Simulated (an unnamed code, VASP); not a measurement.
# Two plane-wave programs on NbH8

```
Nb H
1.0
    -3.39794    3.39794    1.59309
     3.39794   -3.39794    1.59309
     3.39794    3.39794   -1.59309
Nb H
1 8
Direct
  0.00000 0.00000 0.00000
  0.33300 0.33300 0.66600
  0.33300 0.66700 0.00000
  0.66700 0.66700 0.33400
  0.66700 0.33300 0.00000
  0.00000 0.32700 0.32700
  0.32700 0.00000 0.32700
  0.00000 0.67300 0.67300
  0.67300 0.00000 0.67300
```

Change from the starting cell: species swapped into the TiPt8 type (I4/mmm, No. 139).

Alike in both runs: task single point; functional PBE; k mesh 6 × 6 × 6; occupations gaussian, width 0.1 eV; no spin polarisation.

```csv
,VASP,unnamed code
version,VASP 6.6.1,unnamed code
potentials or method,"VASP PAW PBE potentials, release 64 (Nb_sv, H)","scalar-relativistic, plane waves, PAW"
plane-wave cutoff (eV),520,420
valence electrons in the cell,21,21
```

|  | VASP | unnamed code | unnamed code less VASP |
| --- | --- | --- | --- |
| gap on the k mesh at the Fermi level (eV) | none | none | - |
| pressure (GPa) | -23.6 | -23.4 | +0.21 |
| traceless stress, the component that is largest in VASP (GPa) | -1.67 | -1.65 | +0.022 |
| rms of the force components (eV/Å) | 0.705 | 0.703 | -0.0019 |

Atom by atom the forces differ by 0.002 eV/Å (rms over components). A gap of «none» marks a metal or a gap that the smearing closes. With one functional, cell and mesh, what is left measures potentials, basis and numerics.

The k mesh is coarse, so the values compare programs but aren't converged.

Cost of the runs:

- unnamed code: 3.9 s of wall time on 1 thread of an Arm Neoverse N1, started by `dft run input.yaml --threads 1 --pin off --max-ram 2560MiB --backend cpu --events-out ev --progress --plain --runs-dir out`.

Each time is that of a single run on a shared host, so it is rough. A run may also have computed things that aren't shown. The unnamed code was a development build. These times show the scale of the cost.
